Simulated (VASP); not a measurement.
# ZrIBr in VASP: notebook

The runs below take ZrIBr through single point, with PBE+D3(BJ).

Everything below comes from runs of VASP 6.6.1. Logs are shortened: lines on timing, memory, paths and dates and some standing lists are left out, and cuts for length are marked.

## 1. The cell of the first run

The cell holds a slab with vacuum, 3 atoms: a = 3.653 Å, b = 3.653 Å, c = 32.000 Å, α = 90.00°, β = 90.00°, γ = 120.00°.

## 2. Single point, PBE+D3(BJ)

INCAR reads:

```
ALGO = Normal
DIPOL = 0.5 0.5 0.500
EDIFF = 1E-6
ENCUT = 400
GGA = PE
GGA_COMPAT = False
IDIPOL = 3
ISIF = 2
ISMEAR = 0
IVDW = 12
LASPH = True
LCHARG = False
LDIPOL = True
LREAL = False
LWAVE = False
NBANDS = 20
NELM = 120
NELMDL = -8
PREC = Accurate
SIGMA = 0.02
```

KPOINTS reads:

```
k-points
0
Gamma
  9 9 1
```

POSCAR reads:

```
ZrIBr
1.0
    3.6530384785      0.0000000000      0.0000000000
   -1.8265192392      3.1636241234      0.0000000000
    0.0000000000      0.0000000000     32.0000000000
Zr Br I
1 1 1
Direct
    0.0000000000      0.0000000000      0.5020543600
    0.3333333333      0.6666666667      0.5579954299
    0.3333333333      0.6666666667      0.4399502101
```

Potentials or basis: VASP PAW PBE potentials, release 64 (Zr_sv, Br, I).

Command:

```console
> cat potpaw_PBE.64/Zr_sv/POTCAR potpaw_PBE.64/Br/POTCAR potpaw_PBE.64/I/POTCAR > POTCAR
> mpirun -np 1 vasp_std > vasp.out
```

OUTCAR:

```text
EDIFF = 1E-6
   ENCUT = 400
   GGA = PE
   ISIF = 2
   ISMEAR = 0
   IVDW = 12
   LASPH = True
   LREAL = False
   NELM = 120
   NELMDL = -8
   PREC = Accurate
 IVDW          = 12

 ion  position               nearest neighbor table
   1  0.000  0.000  0.502-   2 2.77   2 2.77   2 2.77   3 2.90   3 2.90   3 2.90
   2  0.333  0.667  0.558-   1 2.77   1 2.77   1 2.77
   3  0.333  0.667  0.440-   1 2.90   1 2.90   1 2.90

  LATTYP: Found a hexagonal cell.
 ALAT       =     3.6530384785
 C/A-ratio  =     8.7598310799

  Lattice vectors:

 A1 = (   3.6530384785,   0.0000000000,   0.0000000000)
 A2 = (  -1.8265192392,   3.1636241234,   0.0000000000)
 A3 = (   0.0000000000,   0.0000000000,  32.0000000000)

Analysis of symmetry for initial positions (statically):
=====================================================================
 Subroutine PRICEL returns:
 Original cell was already a primitive cell.

 Routine SETGRP: Setting up the symmetry group for a
 hexagonal supercell.

 Subroutine GETGRP returns: Found  6 space group operations
 (whereof  6 operations were pure point group operations)
 out of a pool of 24 trial point group operations.

The static configuration has the point symmetry C_3v.

Analysis of symmetry for dynamics (positions and initial velocities):
=====================================================================
 Subroutine PRICEL returns:
 Original cell was already a primitive cell.

 Routine SETGRP: Setting up the symmetry group for a
 hexagonal supercell.

 Subroutine GETGRP returns: Found  6 space group operations
 (whereof  6 operations were pure point group operations)
 out of a pool of 24 trial point group operations.

The dynamic configuration has the point symmetry C_3v.

 Subroutine INISYM returns: Found  6 space group operations
 (whereof  6 operations are pure point group operations),
 and found     1 'primitive' translations

----------------------------------------------------------------------------------------

                                     Primitive cell

  volume of cell :     369.8189

  direct lattice vectors                    reciprocal lattice vectors
     3.653038479  0.000000000  0.000000000     0.273744721  0.158046588  0.000000000
    -1.826519239  3.163624123  0.000000000     0.000000000  0.316093177  0.000000000
     0.000000000  0.000000000 32.000000000     0.000000000  0.000000000  0.031250000

  length of vectors
     3.653038479  3.653038478 32.000000000     0.316093177  0.316093177  0.031250000

  position of ions in fractional coordinates (direct lattice)
     0.000000000  0.000000000  0.502054360
     0.333333333  0.666666667  0.557995430
     0.333333333  0.666666667  0.439950210

  ion indices of the primitive-cell ions
   primitive index   ion index
                 1           1
                 2           2
                 3           3

----------------------------------------------------------------------------------------

 KPOINTS: k-points

Automatic generation of k-mesh.
 Grid dimensions read from file:
 generate k-points for:    9    9    1

 Generating k-lattice:

  Cartesian coordinates                     Fractional coordinates (reciprocal lattice)
     0.030416080  0.017560732  0.000000000     0.111111111 -0.000000000  0.000000000
     0.000000000  0.035121464  0.000000000     0.000000000  0.111111111  0.000000000
     0.000000000  0.000000000  0.031250000     0.000000000  0.000000000  1.000000000

  Length of vectors
     0.035121464  0.035121464  0.031250000

  Shift w.r.t. Gamma in fractional coordinates (k-lattice)
     0.000000000  0.000000000  0.000000000

 Subroutine IBZKPT returns following result:
 ===========================================

 Found     12 irreducible k-points:

 Following reciprocal coordinates:
            Coordinates               Weight
  0.000000  0.000000  0.000000      1.000000
  0.111111 -0.000000  0.000000      6.000000
  0.222222 -0.000000  0.000000      6.000000
  0.333333  0.000000  0.000000      6.000000
  0.444444 -0.000000  0.000000      6.000000
  0.111111  0.111111  0.000000      6.000000
  0.222222  0.111111  0.000000     12.000000
  0.333333  0.111111  0.000000     12.000000
  0.444444  0.111111  0.000000      6.000000
  0.222222  0.222222  0.000000      6.000000
  0.333333  0.222222  0.000000     12.000000
  0.333333  0.333333  0.000000      2.000000
   k-points           NKPTS =     12   k-points in BZ     NKDIM =     12   number of bands    NBANDS=     20
   number of dos      NEDOS =    301   number of ions     NIONS =      3
   total plane-waves  NPLWV = 120960
   dimension x,y,z NGX =    24 NGY =   24 NGZ =  210
   dimension x,y,z NGXF=    48 NGYF=   48 NGZF=  420
   ions per type =               1   1   1
   NGX,Y,Z   is equivalent  to a cutoff of  10.92, 10.92, 10.91 a.u.
   NGXF,Y,Z  is equivalent  to a cutoff of  21.84, 21.84, 21.82 a.u.
 SYSTEM =  unknown system
   PREC   = accura    normal or accurate (medium, high low for compatibility)
   ISTART =      0    job   : 0-new  1-cont  2-samecut
   ICHARG =      2    charge: 1-file 2-atom 10-const
   ISPIN  =      1    spin polarized calculation?
   LNONCOLLINEAR =      F non collinear calculations
   LSORBIT =      F    spin-orbit coupling
   LASPH  =      T    aspherical Exc in radial PAW
   ENCUT  =  400.0 eV  29.40 Ry    5.42 a.u.   5.96  5.96 52.18*2*pi/ulx,y,z
   NELM   =    120;   NELMIN=  2; NELMDL= -8     # of ELM steps
   EDIFF  = 0.1E-05   stopping-criterion for ELM
   LREAL  =      F    real-space projection
[... 7 lines left out ...]
   TEBEG  =    0.0;   TEEND  =   0.0 temperature during run
   PSTRESS=    0.0 pullay stress
   NELECT =      26.0000    total number of electrons
   NUPDOWN=      -1.0000    fix difference up-down
   EMIN   =  10.00;   EMAX   =-10.00  energy-range for DOS
   EFERMI =   0.00;   METHOD = LEGACY
   ISMEAR =     0;   SIGMA  =   0.02  broadening in eV -4-tet -1-fermi 0-gaus
   EFERMI_NEDOS =   21; number of points for ismear=-14 and -15
   IALGO  =     38    algorithm
   IMIX   =      4    mixing-type and parameters
     AMIX     =   0.40;   BMIX     =  1.00
     AMIX_MAG =   1.60;   BMIX_MAG =  1.00
  volume/ion in A,a.u.               =     123.27       831.89
  Fermi-wavevector in a.u.,A,eV,Ry     =   0.675673  1.276836  6.211513  0.456533
  Thomas-Fermi vector in A             =   1.752758
   LORBIT       =      0    0 simple, 1 ext, 2 COOP (PROOUT), +10 PAW based schemes
   GGA     = PE    functional components
   LHFCALC =     F    Hartree Fock is set to
   AEXX    =    0.0000 exact exchange contribution
   IVDW    =    12    specifies the selected vdW correction
   LEPSILON=     F    determine dielectric tensor
   LRPA    =     F    only Hartree local field effects (RPA)
 non-spin polarized calculation
 Gauss-broadening in eV      SIGMA  =   0.02
  energy-cutoff  :      400.00
  volume of cell :      369.82
 maximum number of plane-waves:      6780
 NGX is ok and might be reduce to    24
   NGX = 11   NGY = 11   NGZ =105

 number of electron      26.0000002 magnetization

 dipolmoment           0.000000      0.000000      0.026615 electrons x Angstroem

 Free energy of the ion-electron system (eV)
  ---------------------------------------------------
  ext. energy  EPLUGINS =         0.00000000
  ---------------------------------------------------
  free energy    TOTEN  =       -14.88570301 eV

  energy without entropy =      -14.88570301  energy(sigma->0) =      -14.88570301

 E-fermi :  -1.1202     XC(G=0):  -2.4732

 val. band max:       -1.2281864547   @ k =   0.3333   0.3333   0.0000
 cond. band min:      -0.4061869173   @ k =   0.1111   0.1111   0.0000
 fundamental gap:      0.8219995374
 Fermi energy:        -1.1201859232

 k-point     1 :       0.0000    0.0000    0.0000
  band No.  band energies     occupation
      1     -50.8983      2.00000
      2     -29.0991      2.00000
      3     -28.8066      2.00000
      4     -28.8066      2.00000
      5     -18.2337      2.00000
      6     -16.1986      2.00000
[... 12 lines left out ...]
     19       1.7246      0.00000
     20       2.2282      0.00000

 k-point     2 :       0.1111   -0.0000    0.0000
  band No.  band energies     occupation
      1     -50.8961      2.00000
      2     -29.0914      2.00000
      3     -28.8366      2.00000
      4     -28.8132      2.00000
      5     -18.1788      2.00000
      6     -16.1056      2.00000
[... 12 lines left out ...]
     19       2.0048      0.00000
     20       2.4387      0.00000

 k-point     3 :       0.2222   -0.0000    0.0000
  band No.  band energies     occupation
      1     -50.8904      2.00000
      2     -29.0718      2.00000
      3     -28.9113      2.00000
      4     -28.8295      2.00000
      5     -18.0392      2.00000
      6     -15.8485      2.00000
[... 12 lines left out ...]
     19       2.6673      0.00000
     20       2.9970      0.00000

 k-point     4 :       0.3333    0.0000    0.0000
  band No.  band energies     occupation
      1     -50.8839      2.00000
      2     -29.0495      2.00000
      3     -28.9945      2.00000
      4     -28.8480      2.00000
      5     -17.8785      2.00000
      6     -15.5089      2.00000
[... 153 lines left out ...]
 k-point    11 :       0.3333    0.2222    0.0000
  band No.  band energies     occupation
      1     -50.8779      2.00000
      2     -29.0284      2.00000
      3     -29.0192      2.00000
      4     -28.9191      2.00000
      5     -17.7253      2.00000
      6     -15.1377      2.00000
[... 12 lines left out ...]
     19       4.0358      0.00000
     20       4.6871      0.00000

 k-point    12 :       0.3333    0.3333    0.0000
  band No.  band energies     occupation
      1     -50.8768      2.00000
      2     -29.0244      2.00000
      3     -28.9989      2.00000
      4     -28.9575      2.00000
      5     -17.6968      2.00000
      6     -15.0640      2.00000
[... 12 lines left out ...]
     19       3.7077      0.00000
     20       5.2319      0.00000

------------------------ aborting loop because EDIFF is reached ----------------------------------------

 vacuum level on the upper side and lower side of the slab       (xc-potential included)         0.198        -0.211

 Edisp (eV)   -0.87738

 E8    (eV) :    -0.4242

  FORCE on cell =-STRESS in cart. coord.  units (eV):
  Direction    XX          YY          ZZ          XY          YZ          ZX
  --------------------------------------------------------------------------------------
  -------------------------------------------------------------------------------------
  Total      -0.03691    -0.03691    -0.03134    -0.00000     0.00000    -0.00000
  in kB      -0.15990    -0.15990    -0.13579    -0.00000     0.00000    -0.00000
  external pressure =       -0.15 kB  Pullay stress =        0.00 kB

 VOLUME and BASIS-vectors are now :
 -----------------------------------------------------------------------------
  energy-cutoff  :      400.00
  volume of cell :      369.82
      direct lattice vectors                 reciprocal lattice vectors
     3.653038479  0.000000000  0.000000000     0.273744721  0.158046588  0.000000000
    -1.826519239  3.163624123  0.000000000     0.000000000  0.316093177  0.000000000
     0.000000000  0.000000000 32.000000000     0.000000000  0.000000000  0.031250000

 POSITION                                       TOTAL-FORCE (eV/Angst)
 -----------------------------------------------------------------------------------
      0.00000      0.00000     16.06574         0.000000      0.000000     -0.020437
     -0.00000      2.10908     17.85585         0.000000     -0.000000      0.013714
     -0.00000      2.10908     14.07841        -0.000000     -0.000000      0.006723
 -----------------------------------------------------------------------------------
    total drift:                                0.000000     -0.000000      0.000765

  FREE ENERGIE OF THE ION-ELECTRON SYSTEM (eV)
  ---------------------------------------------------
  free  energy   TOTEN  =       -15.7630858547 eV

  energy  without entropy=      -15.7630858547  energy(sigma->0) =      -15.76308585

 vacuum level on the upper side and lower side of the slab         2.541         2.125
```

Run time: 74 s. Hardware: 1 thread of Intel Xeon 8481C, shared host; peak memory 0.37 GiB.

What came out:

```
Free energy                : -15.7631 eV
Largest force              : 0.020 eV/Å
Band gap on the k mesh     : 0.82 eV (least direct gap 1.44 eV)
Dispersion energy per atom : -0.292 eV
```

Forces in eV/Å, atoms in the order of the input:
```
Zr   0.000  0.000 -0.020
Br   0.000  0.000  0.014
I    0.000  0.000  0.007
```

Levels at points of the mesh, in eV from the valence-band top:
```csv
k point,band 10,band 11,band 12,band 13,band 14,band 15,band 16,band 17
"(0.00, 0.00, 0.00)",-3.82,-2.37,-2.37,-0.60,1.22,1.22,1.62,1.62
```

Caveat: spin-orbit coupling is left out, which moves the levels of the heavy elements.

(Continued in part 2 of 2.)
